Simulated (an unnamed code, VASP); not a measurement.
# Two plane-wave programs on Al3Si2B

File INCAR:

```
SYSTEM = Al3Si2B
PREC = Accurate ; ENCUT = 600
EDIFF = 1E-7 ; ISMEAR = 0
SIGMA = 0.1 ; LREAL = .False.
LASPH = .True. ; NELM = 80
ALGO = Normal ; ISIF = 3
LWAVE = .False. ; LCHARG = .False.
GGA = PE ; IBRION = 2
NSW = 90 ; EDIFFG = -0.04
```

File KPOINTS:

```
Automatic mesh
0
Gamma
  6 6 4
  0 0 0
```

Contents of POSCAR:

```
Al3Si2B
1.0
    5.1343745400      0.0000000000      0.0000000000
   -2.5671872700      4.4464987900      0.0000000000
    0.0000000000      0.0000000000      4.3957504900
Al Si B
3 2 1
Direct
    0.5000000000      0.0000000000      0.0000000000
    0.0000000000      0.5000000000      0.0000000000
    0.5000000000      0.5000000000      0.0000000000
    0.3333333300      0.6666666700      0.4296484400
    0.6666666700      0.3333333300      0.5703515600
    0.0000000000      0.0000000000      0.5000000000
```

Input for the unnamed code:

```yaml
crystal:
  lattice:
    - [5.13437454, 0.0, 0.0]
    - [-2.56718727, 4.44649879, 0.0]
    - [0.0, 0.0, 4.39575049]
  atoms:
    - { symbol: Al, position: [0.5, 0.0, 0.0] }
    - { symbol: Al, position: [0.0, 0.5, 0.0] }
    - { symbol: Al, position: [0.5, 0.5, 0.0] }
    - { symbol: Si, position: [0.33333333, 0.66666667, 0.42964844] }
    - { symbol: Si, position: [0.66666667, 0.33333333, 0.57035156] }
    - { symbol: B, position: [0.0, 0.0, 0.5] }
basis:
  ecutwfc: 420
kpoints:
  mp_grid: { grid: [6, 6, 4] }
hamiltonian:
  xc: pbe
scf:
  occupations: { method: gaussian, width: 0.1 }
  lower_state_search: "off"
output:
  forces: true
  stress: true
  eigenvalues: true
relax:
  adjacent_minimum: "off"
  f_tol: 0.04
  max_steps: 70
  cell: { stress_tol: 0.4 }
```

Alike in both runs: task relaxation of cell and atoms; functional PBE; k mesh 6 × 6 × 4; occupations gaussian, width 0.1 eV; no spin polarisation.

```csv
,VASP,unnamed code
version,VASP 6.6.1,unnamed code
potentials or method,"VASP PAW PBE potentials, release 64 (Al, Si, B)","scalar-relativistic, plane waves, PAW"
plane-wave cutoff (eV),600,420
valence electrons in the cell,20,20
```

|  | VASP | unnamed code | unnamed code less VASP |
| --- | --- | --- | --- |
| gap on the k mesh at the Fermi level, each at its own relaxed structure (eV) | none | none | - |
| relaxed volume (Å³/atom) | 17.42 | 17.40 | -0.023 |
| relaxed length of the cell vector where the two differ most in proportion (Å) | 5.414 | 5.411 | -0.0031 |

A gap of «none» marks a metal or a gap that the smearing closes.

Noted on VASP's run: too few bands were computed for a metal, which touches its energy and stress.

Time and hardware:

|  | unnamed code | VASP |
| --- | --- | --- |
| wall time | 14 s | not given |
| run on | 1 thread | 1 core |
| processor | Arm Neoverse V2 | Intel Xeon 8259CL |
| launch command | `dft run input.yaml --threads 1 --pin off --max-ram 2560MiB --backend cpu --events-out ev --progress --plain --runs-dir out` | `mpirun -np 1 vasp_std > vasp.out` |

Each run was timed once on a shared host, so it is rough. The unnamed code's time covers its whole relaxation, of 6 steps. The unnamed code was a development build.
